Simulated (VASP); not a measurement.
# Al3Ni3O: single point with PBEsol

System: Al3Ni3O, a slab with vacuum.

```
Ni Al O
1.0
     2.86217    0.00000    0.00000
     0.00000    2.86217    0.00000
     0.00000    0.00000   26.15541
Ni Al O
3 3 1
Direct
  0.50000 0.50000 0.32498
  0.50000 0.50000 0.43441
  0.50000 0.50000 0.54034
  0.00000 0.00000 0.37970
  0.00000 0.00000 0.48906
  0.00000 0.00000 0.60577
  0.50000 0.50000 0.62889
```

```yaml
Program: VASP 6.6.1
Task: single point
Functional: PBEsol
Potentials_or_basis: VASP PAW PBE potentials, release 64 (Ni, Al, O)
Cutoff: 520 eV
k_mesh: 10 × 10 × 1
Occupations: gaussian, width 0.1 eV
Spin: no spin polarisation
```

```yaml
Largest_force: 0.978 eV/Å
Band_gap_on_the_k_mesh: zero (an odd number of electrons rules out a gap without spin polarisation)
```

Forces on the atoms (eV/Å):
```
Ni   0.000  0.000  0.714
Ni   0.000  0.000  0.260
Ni   0.000  0.000 -0.002
Al   0.000  0.000 -0.978
Al   0.000  0.000 -0.008
Al   0.000  0.000  0.012
O    0.000  0.000  0.002
```

Levels at points of the mesh, in eV from the Fermi level:
```csv
k point,band 20,band 21,band 22,band 23,band 24,band 25,band 26,band 27
"(0.00, 0.00, 0.00)",-0.89,-0.89,-0.67,-0.57,0.43,2.08,3.64,4.14
"(0.50, 0.00, 0.00)",-0.84,-0.79,-0.76,-0.62,-0.21,1.21,2.41,3.41
"(0.50, 0.50, 0.00)",-0.70,-0.19,0.63,0.63,0.71,1.68,2.12,2.66
```

Run time: 4.5 min on 1 thread of Intel(R) Xeon(R) Platinum 8124M CPU @ 3.00GHz (Skylake/Cascade Lake), with other jobs on the host, peak memory 0.4 GiB.

Caveat: the PAW data sets were made with another functional, which shifts forces and pressure a little; an odd number of electrons without spin polarisation forces a metal; a magnetic or distorted state may lie lower; the run has no spin polarisation. Spin polarisation is off, so any magnetic state and its effect on volume and gap are missing.
